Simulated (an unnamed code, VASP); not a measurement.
**Si3F: VASP beside the unnamed code**

```
Si F
1.0
     3.83258    0.00000    0.00000
     0.00000    3.83258    0.00000
     0.00000    0.00000    3.83258
Si F
3 1
Cartesian
  0.0000 1.9163 1.9163
  1.9163 0.0000 1.9163
  1.9163 1.9163 0.0000
  0.0000 0.0000 0.0000
```

Change from the starting cell: species swapped into the Cu3Pd type (P4/mmm, No. 123).

Alike in both runs: functional PBE; k mesh 12 × 12 × 12; occupations gaussian, width 0.1 eV; no spin polarisation.

The unnamed code relaxed the structure, and its values are those at the end. VASP's run is a single point on that final structure, the one shown.

|  | VASP | unnamed code |
| --- | --- | --- |
| version | VASP 6.6.1 | unnamed code |
| potentials or method | VASP PAW PBE potentials, release 64 (Si, F) | scalar-relativistic, plane waves, PAW |
| plane-wave cutoff (eV) | 520 | 420 |
| valence electrons in the cell | 19 | 19 |

```tsv
	VASP	unnamed code	unnamed code less VASP
gap on the k mesh at the Fermi level (eV)	none	none	-
pressure (GPa)	-0.1	0.0	+0.08
```

A gap of «none» marks a metal or a gap that the smearing closes.

How long it took:

- unnamed code: 14 s of wall time on 1 thread of an Arm Neoverse V1, started by `dft run input.yaml --threads 1 --pin off --max-ram 2560MiB --backend cpu --events-out ev --progress --plain --runs-dir out`.

Each run was timed once on a host shared with other jobs, which can slow it. The unnamed code's time covers its whole relaxation, of 3 steps. The unnamed code was a development build.
